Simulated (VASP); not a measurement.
A run of VASP 6.6.1:

File INCAR:

```
SYSTEM = MoS2
PREC = Accurate ; ENCUT = 400
EDIFF = 1E-6 ; ISMEAR = 0
SIGMA = 0.04 ; LREAL = .False.
LASPH = .True. ; NELM = 120
ALGO = Normal ; ISIF = 2
LWAVE = .False. ; LCHARG = .False.
LDIPOL = .True. ; IDIPOL = 3
DIPOL = 0.5 0.5 0.647 ; GGA = PS
IVDW = 12 ; NBANDS = 20
GGA_COMPAT = .False. ; NELMDL = -8
```

Contents of KPOINTS:

```
regular mesh
0
Gamma
  12 12 1
  0 0 0
```

POSCAR

```
MoS2
1.0
    1.5699717929      2.7192709118      0.0000000000
   -3.1399435859      0.0000000000      0.0000000000
    0.0000000000      0.0000000000     25.0498156220
S Mo
2 1
Direct
    0.3333333333      0.6666666667      0.5841548546
    0.3333333333      0.6666666667      0.7096862095
    1.0000000000      0.0000000000      0.6478515538
```

Potentials or basis: VASP PAW PBE potentials, release 64 (S, Mo_sv).

Launch:

```console
$ cat potpaw_PBE.64/S/POTCAR potpaw_PBE.64/Mo_sv/POTCAR > POTCAR
$ mpirun -np 1 vasp_std > vasp.out
```

Hardware: 1 thread of AMD EPYC 7R43 64-Core Processor (Zen 3), on a shared host.

How long does it take, and how much memory?

It took 2.2 min on 1 thread of AMD EPYC 7R43 64-Core Processor (Zen 3), with other jobs on the host, peak memory 0.22 GiB. Counts: scf iterations 26, k points 19.
